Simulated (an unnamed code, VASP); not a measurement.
## Si: VASP beside the unnamed code

Contents of INCAR:

```
SYSTEM = Si
PREC = Accurate ; ENCUT = 520
EDIFF = 1E-6 ; ISMEAR = 0
SIGMA = 0.15 ; LREAL = .FALSE.
LASPH = .TRUE. ; NELM = 100
ALGO = Normal ; ISIF = 2
LWAVE = .FALSE. ; LCHARG = .TRUE.
GGA = CA ; LELF = .TRUE.
LVHAR = .TRUE. ; NBANDS = 16
```

The input KPOINTS:

```
regular mesh
0
G
  14 14 14
  0 0 0
```

POSCAR

```
Si
1.0
    0.2007507832      2.6473542551      4.5885893296
    2.6327595154      0.0000000000      4.6949897116
    2.4320087322      2.6473542551      0.1064003820
Si
4
Direct
    0.7297169282      0.2702830718      0.7297169282
    0.2702830718      0.7297169282      0.2702830718
    0.7744251954      0.7744251954      0.2255748046
    0.2255748046      0.2255748046      0.7744251954
```

Input for the unnamed code:

```yaml
crystal:
  lattice:
    - [0.2007507832, 2.6473542551, 4.5885893296]
    - [2.6327595154, 0.0, 4.6949897116]
    - [2.4320087322, 2.6473542551, 0.106400382]
  atoms:
    - { symbol: Si, position: [0.7297169282, 0.2702830718, 0.7297169282] }
    - { symbol: Si, position: [0.2702830718, 0.7297169282, 0.2702830718] }
    - { symbol: Si, position: [0.7744251954, 0.7744251954, 0.2255748046] }
    - { symbol: Si, position: [0.2255748046, 0.2255748046, 0.7744251954] }
basis:
  ecutwfc: 420
kpoints:
  mp_grid: { grid: [14, 14, 14] }
hamiltonian:
  xc: lda
scf:
  occupations: { method: gaussian, width: 0.15 }
output:
  forces: true
  stress: true
  eigenvalues: true
```

Change from the starting cell: strain +0.0875 x Voigt [0, 0, 0, 0, 1, 0], atoms carried along.

Alike in both runs: task single point; functional LDA; k mesh 14 × 14 × 14; occupations gaussian, width 0.15 eV; no spin polarisation.

```csv
,VASP,unnamed code
version,VASP 6.6.1,unnamed code
potentials or method,"VASP PAW LDA potentials, release 64 (Si)","scalar-relativistic, plane waves, PAW"
plane-wave cutoff (eV),520,420
valence electrons in the cell,16,16
```

The unnamed code gave:

* gap on the k mesh at the Fermi level (eV): none
* pressure (GPa): 0.1
* traceless stress, the component that is largest in VASP (GPa): -6.51
* rms of the force components (eV/Å): 0.014

**Question.** Which values does VASP return?

**Answer.** gap on the k mesh at the Fermi level (eV): none; pressure (GPa): 0.1; traceless stress, the component that is largest in VASP (GPa): -6.53; rms of the force components (eV/Å): 0.015.

LDA's correlation is that of Perdew and Zunger in VASP and of Perdew and Wang (1992) in the unnamed code. Atom by atom the forces differ by 0.001 eV/Å (rms over components). A gap of «none» marks a metal or a gap that the smearing closes.

How long it took:

- unnamed code: 46 s of wall time on 1 thread of an Intel Xeon Platinum 8259CL (Skylake/Cascade Lake), started by `dft run input.yaml --threads 1 --pin off --max-ram 2560MiB --backend cpu --events-out ev --progress --plain --runs-dir out`.

Each time is that of a single run on a shared host, so it is rough. A run may also have computed things that aren't shown. The unnamed code was a development build. These times show the scale of the cost.
